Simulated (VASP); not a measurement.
# ZnPd3 (Pm-3m) in VASP: single point with LDA

Aim: the single point of ZnPd3 with LDA.

All numbers are computed with VASP 6.6.1; they aren't measurements. Logs are shortened: lines on timing, memory, paths and dates and some standing lists are left out, and cuts for length are marked.

### Step 1. The cell of the first run

The structure is cubic, space group Pm-3m (No. 221). The conventional cell has a = 3.877 Å, b = 3.877 Å, c = 3.877 Å, α = 90.00°, β = 90.00°, γ = 90.00°. Zn (site symmetry m-3m) has 12 Pd at 2.74 Å within 3.6 Å. Pd (site symmetry 4/mmm) has 4 Zn at 2.74 Å and 8 Pd at 2.74 Å within 3.6 Å.

### Step 2. Single point, LDA

File INCAR:

```
  PREC = Accurate
  ENCUT = 500
  EDIFF = 1E-6
  ISMEAR = 1
  SIGMA = 0.1
  LREAL = F
  LASPH = T
  NELM = 120
  ALGO = Normal
  ISIF = 2
  LWAVE = F
  LCHARG = F
  NBANDS = 29
  GGA_COMPAT = F
```

File KPOINTS:

```
Automatic mesh
0
Gamma
  6 6 6
```

File POSCAR:

```
ZnPd3
1.0
    3.8769015100      0.0000000000      0.0000000000
    0.0000000000      3.8769015100      0.0000000000
    0.0000000000      0.0000000000      3.8769015100
Zn Pd
1 3
Direct
    0.0000000000      0.0000000000      0.0000000000
    0.0000000000      0.5000000000      0.5000000000
    0.5000000000      0.0000000000      0.5000000000
    0.5000000000      0.5000000000      0.0000000000
```

Potentials or basis: VASP PAW LDA potentials, release 64 (Zn, Pd).

Run with:

```console
cat potpaw_LDA.64/Zn/POTCAR potpaw_LDA.64/Pd/POTCAR > POTCAR
mpirun -np 1 vasp_std > vasp.out
```

OUTCAR:

```text
PREC = Accurate
   ENCUT = 500
   EDIFF = 1E-6
   ISMEAR = 1
   LREAL = F
   LASPH = T
   NELM = 120
   ISIF = 2

 ion  position               nearest neighbor table
   1  0.000  0.000  0.000-   2 2.74   3 2.74   4 2.74   2 2.74   3 2.74   2 2.74   4 2.74   2 2.74
                             3 2.74   4 2.74   3 2.74   4 2.74
   2  0.000  0.500  0.500-   1 2.74   3 2.74   4 2.74   1 2.74   4 2.74   1 2.74   3 2.74   1 2.74
                             3 2.74   4 2.74   4 2.74   3 2.74
   3  0.500  0.000  0.500-   1 2.74   2 2.74   4 2.74   1 2.74   4 2.74   2 2.74   4 2.74   4 2.74
                             1 2.74   2 2.74   1 2.74   2 2.74
   4  0.500  0.500  0.000-   1 2.74   2 2.74   3 2.74   2 2.74   3 2.74   1 2.74   3 2.74   3 2.74
                             1 2.74   2 2.74   2 2.74   1 2.74

  LATTYP: Found a simple cubic cell.
 ALAT       =     3.8769015100

  Lattice vectors:

 A1 = (   3.8769015100,   0.0000000000,   0.0000000000)
 A2 = (   0.0000000000,   3.8769015100,   0.0000000000)
 A3 = (   0.0000000000,   0.0000000000,   3.8769015100)

Analysis of symmetry for initial positions (statically):
=====================================================================
 Subroutine PRICEL returns:
 Original cell was already a primitive cell.

 Routine SETGRP: Setting up the symmetry group for a
 simple cubic supercell.

 Subroutine GETGRP returns: Found 48 space group operations
 (whereof 48 operations were pure point group operations)
 out of a pool of 48 trial point group operations.

The static configuration has the point symmetry O_h .

Analysis of symmetry for dynamics (positions and initial velocities):
=====================================================================
 Subroutine PRICEL returns:
 Original cell was already a primitive cell.

 Routine SETGRP: Setting up the symmetry group for a
 simple cubic supercell.

 Subroutine GETGRP returns: Found 48 space group operations
 (whereof 48 operations were pure point group operations)
 out of a pool of 48 trial point group operations.

The dynamic configuration has the point symmetry O_h .

 Subroutine INISYM returns: Found 48 space group operations
 (whereof 48 operations are pure point group operations),
 and found     1 'primitive' translations

----------------------------------------------------------------------------------------

                                     Primitive cell

  volume of cell :      58.2712

  direct lattice vectors                    reciprocal lattice vectors
     3.876901510  0.000000000  0.000000000     0.257937943  0.000000000  0.000000000
     0.000000000  3.876901510  0.000000000     0.000000000  0.257937943  0.000000000
     0.000000000  0.000000000  3.876901510     0.000000000  0.000000000  0.257937943

  length of vectors
     3.876901510  3.876901510  3.876901510     0.257937943  0.257937943  0.257937943

  position of ions in fractional coordinates (direct lattice)
     0.000000000  0.000000000  0.000000000
     0.000000000  0.500000000  0.500000000
     0.500000000  0.000000000  0.500000000
     0.500000000  0.500000000  0.000000000

  ion indices of the primitive-cell ions
   primitive index   ion index
                 1           1
                 2           2
                 3           3
                 4           4

----------------------------------------------------------------------------------------

 KPOINTS: Automatic mesh

Automatic generation of k-mesh.
 Grid dimensions read from file:
 generate k-points for:    6    6    6

 Generating k-lattice:

  Cartesian coordinates                     Fractional coordinates (reciprocal lattice)
     0.042989657  0.000000000  0.000000000     0.166666667  0.000000000  0.000000000
     0.000000000  0.042989657  0.000000000     0.000000000  0.166666667  0.000000000
     0.000000000  0.000000000  0.042989657     0.000000000  0.000000000  0.166666667

  Length of vectors
     0.042989657  0.042989657  0.042989657

  Shift w.r.t. Gamma in fractional coordinates (k-lattice)
     0.000000000  0.000000000  0.000000000

 Subroutine IBZKPT returns following result:
 ===========================================

 Found     20 irreducible k-points:

 Following reciprocal coordinates:
            Coordinates               Weight
  0.000000  0.000000  0.000000      1.000000
  0.166667  0.000000  0.000000      6.000000
  0.333333  0.000000  0.000000      6.000000
  0.500000  0.000000  0.000000      3.000000
  0.166667  0.166667  0.000000     12.000000
  0.333333  0.166667  0.000000     24.000000
[... 12 lines left out ...]
  0.500000  0.500000  0.333333      6.000000
  0.500000  0.500000  0.500000      1.000000
   k-points           NKPTS =     20   k-points in BZ     NKDIM =     20   number of bands    NBANDS=     29
   number of dos      NEDOS =    301   number of ions     NIONS =      4
   total plane-waves  NPLWV =  21952
   dimension x,y,z NGX =    28 NGY =   28 NGZ =   28
   dimension x,y,z NGXF=    56 NGYF=   56 NGZF=   56
   ions per type =               1   3
   NGX,Y,Z   is equivalent  to a cutoff of  12.01, 12.01, 12.01 a.u.
   NGXF,Y,Z  is equivalent  to a cutoff of  24.01, 24.01, 24.01 a.u.
 SYSTEM =  unknown system
   PREC   = accura    normal or accurate (medium, high low for compatibility)
   ISTART =      0    job   : 0-new  1-cont  2-samecut
   ICHARG =      2    charge: 1-file 2-atom 10-const
   ISPIN  =      1    spin polarized calculation?
   LNONCOLLINEAR =      F non collinear calculations
   LSORBIT =      F    spin-orbit coupling
   LASPH  =      T    aspherical Exc in radial PAW
   ENCUT  =  500.0 eV  36.75 Ry    6.06 a.u.   7.07  7.07  7.07*2*pi/ulx,y,z
   NELM   =    120;   NELMIN=  2; NELMDL= -5     # of ELM steps
   EDIFF  = 0.1E-05   stopping-criterion for ELM
   LREAL  =      F    real-space projection
   EDIFFG = 0.1E-04   stopping-criterion for IOM
   NSW    =      0    number of steps for IOM
   IBRION =     -1    ionic relax: 0-MD 1-quasi-New 2-CG
   NFREE  =      0    steps in history (QN), initial steepest desc. (CG)
   ISIF   =      2    stress and relaxation
   ISYM   =      2    0-nonsym 1-usesym 2-fastsym
   POTIM  = 0.5000    time-step for ionic-motion
   TEBEG  =    0.0;   TEEND  =   0.0 temperature during run
   PSTRESS=    0.0 pullay stress
   NELECT =      42.0000    total number of electrons
   NUPDOWN=      -1.0000    fix difference up-down
   EMIN   =  10.00;   EMAX   =-10.00  energy-range for DOS
   EFERMI =   0.00;   METHOD = LEGACY
   ISMEAR =     1;   SIGMA  =   0.10  broadening in eV -4-tet -1-fermi 0-gaus
   EFERMI_NEDOS =   21; number of points for ismear=-14 and -15
   IALGO  =     38    algorithm
   IMIX   =      4    mixing-type and parameters
     AMIX     =   0.40;   BMIX     =  1.00
     AMIX_MAG =   1.60;   BMIX_MAG =  1.00
  volume/ion in A,a.u.               =      14.57        98.31
  Fermi-wavevector in a.u.,A,eV,Ry     =   1.467821  2.773780 29.313740  2.154499
  Thomas-Fermi vector in A             =   2.583393
   LORBIT       =      0    0 simple, 1 ext, 2 COOP (PROOUT), +10 PAW based schemes
   GGA     = CA    functional components
   LHFCALC =     F    Hartree Fock is set to
   AEXX    =    0.0000 exact exchange contribution
   IVDW    =     0    specifies the selected vdW correction
   LEPSILON=     F    determine dielectric tensor
   LRPA    =     F    only Hartree local field effects (RPA)
 non-spin polarized calculation
 Methfessel and Paxton  Order N= 1 SIGMA  =   0.10
  energy-cutoff  :      500.00
  volume of cell :       58.27
 maximum number of plane-waves:      1498
   NGX = 15   NGY = 15   NGZ = 15

 number of electron      41.9999981 magnetization

 Free energy of the ion-electron system (eV)
  ---------------------------------------------------
  ext. energy  EPLUGINS =         0.00000000
  ---------------------------------------------------
  free energy    TOTEN  =       -22.47287602 eV

  energy without entropy =      -22.46481815  energy(sigma->0) =      -22.47019006

 E-fermi :   7.9126     XC(G=0): -13.2221

 val. band max:        7.9057347525   @ k =   0.5000   0.5000   0.3333
 cond. band min:       7.9176093056   @ k =   0.0000   0.0000   0.0000
 fundamental gap:      0.0118745531
 Fermi energy:         7.9125504446

 k-point     1 :       0.0000    0.0000    0.0000
  band No.  band energies     occupation
      1      -0.2254      2.00000
      2       0.9128      2.00000
      3       0.9128      2.00000
      4       1.0618      2.00000
      5       1.0618      2.00000
      6       1.0618      2.00000
[... 21 lines left out ...]
     28      19.0246      0.00000
     29      19.0246      0.00000

 k-point     2 :       0.1667    0.0000    0.0000
  band No.  band energies     occupation
      1       0.0885      2.00000
      2       0.9705      2.00000
      3       0.9884      2.00000
      4       1.0883      2.00000
      5       1.1142      2.00000
      6       1.1142      2.00000
[... 21 lines left out ...]
     28      18.8563      0.00000
     29      18.8563      0.00000

 k-point     3 :       0.3333    0.0000    0.0000
  band No.  band energies     occupation
      1       0.8672      2.00000
      2       1.0822      2.00000
      3       1.1424      2.00000
      4       1.2282      2.00000
      5       1.2282      2.00000
      6       1.2657      2.00000
[... 21 lines left out ...]
     28      17.3645      0.00000
     29      18.4386      0.00000

 k-point     4 :       0.5000    0.0000    0.0000
  band No.  band energies     occupation
      1       1.1009      2.00000
      2       1.1360      2.00000
      3       1.1700      2.00000
      4       1.2907      2.00000
      5       1.2907      2.00000
      6       2.3056      2.00000
[... 21 lines left out ...]
     28      17.3406      0.00000
     29      18.4733      0.00000

 k-point     5 :       0.1667    0.1667    0.0000
  band No.  band energies     occupation
      1       0.3839      2.00000
      2       1.0187      2.00000
      3       1.0501      2.00000
      4       1.1244      2.00000
      5       1.1451      2.00000
      6       1.1695      2.00000
[... 21 lines left out ...]
     28      18.3556      0.00000
     29      19.1164      0.00000
[... 382 lines left out ...]
     28      17.9737      0.00000
     29      22.4482      0.00000

 k-point    18 :       0.5000    0.3333    0.3333
  band No.  band energies     occupation
      1       1.0737      2.00000
      2       1.0761      2.00000
      3       1.0792      2.00000
      4       1.3408      2.00000
      5       1.3907      2.00000
      6       2.0011      2.00000
[... 21 lines left out ...]
     28      16.5296      0.00000
     29      22.8834      0.00000

 k-point    19 :       0.5000    0.5000    0.3333
  band No.  band energies     occupation
      1       1.0201      2.00000
      2       1.0468      2.00000
      3       1.0468      2.00000
      4       1.3540      2.00000
      5       1.3988      2.00000
      6       1.8333      2.00000
[... 21 lines left out ...]
     28      15.0902      0.00000
     29      23.1397      0.00000

 k-point    20 :       0.5000    0.5000    0.5000
  band No.  band energies     occupation
      1       0.9811      2.00000
      2       0.9811      2.00000
      3       0.9811      2.00000
      4       1.3821      2.00000
      5       1.3821      2.00000
      6       1.6471      2.00000
[... 21 lines left out ...]
     28      14.1218      0.00000
     29      24.7861      0.00000

------------------------ aborting loop because EDIFF is reached ----------------------------------------

  FORCE on cell =-STRESS in cart. coord.  units (eV):
  Direction    XX          YY          ZZ          XY          YZ          ZX
  --------------------------------------------------------------------------------------
  -------------------------------------------------------------------------------------
  Total       -3.3098188     -3.3098188     -3.3098188      0.0000000      0.0000000      0.0000000
  in kB      -91.0040032    -91.0040032    -91.0040032      0.0000000      0.0000000      0.0000000
  external PRESSURE =     -91.0040032 kB  Pullay stress =       0.0000000 kB

 VOLUME and BASIS-vectors are now :
 -----------------------------------------------------------------------------
  energy-cutoff  :      500.00
  volume of cell :       58.27
      direct lattice vectors                 reciprocal lattice vectors
     3.876901510  0.000000000  0.000000000     0.257937943  0.000000000  0.000000000
     0.000000000  3.876901510  0.000000000     0.000000000  0.257937943  0.000000000
     0.000000000  0.000000000  3.876901510     0.000000000  0.000000000  0.257937943

 POSITION                                       TOTAL-FORCE (eV/Angst)
 -----------------------------------------------------------------------------------
      0.00000      0.00000      0.00000         0.000000      0.000000      0.000000
      0.00000      1.93845      1.93845         0.000000      0.000000      0.000000
      1.93845      0.00000      1.93845         0.000000      0.000000      0.000000
      1.93845      1.93845      0.00000         0.000000      0.000000      0.000000
 -----------------------------------------------------------------------------------
    total drift:                                0.000000      0.000000      0.000000

  FREE ENERGIE OF THE ION-ELECTRON SYSTEM (eV)
  ---------------------------------------------------
  free  energy   TOTEN  =       -22.4728760156 eV

  energy  without entropy=      -22.4648181465  energy(sigma->0) =      -22.47019006
```

It took 31 s on 1 thread of Intel Xeon 8481C, shared host; peak memory 0.15 GiB.

What came out:

```yaml
Free_energy: -22.4729 eV
Pressure: -9.1 GPa
Band_gap_on_the_k_mesh: zero (bands 21 and 22 overlap by 0.55 eV)
```

Levels at points of the mesh, in eV from the Fermi level:
| k point | band 19 | band 20 | band 21 | band 22 | band 23 | band 24 |
| --- | --- | --- | --- | --- | --- | --- |
| (0.00, 0.00, 0.00) | 0.36 | 0.36 | 0.36 | 2.10 | 2.10 | 2.10 |
| (0.50, 0.00, 0.00) | -1.58 | -1.30 | -0.59 | 0.37 | 6.83 | 6.90 |
| (0.50, 0.50, 0.00) | -1.27 | -1.19 | 0.01 | 0.19 | 1.96 | 1.96 |
| (0.50, 0.50, 0.50) | -0.29 | -0.29 | 0.03 | 0.03 | 0.03 | 0.97 |

Caveat: the cell stands under tension.
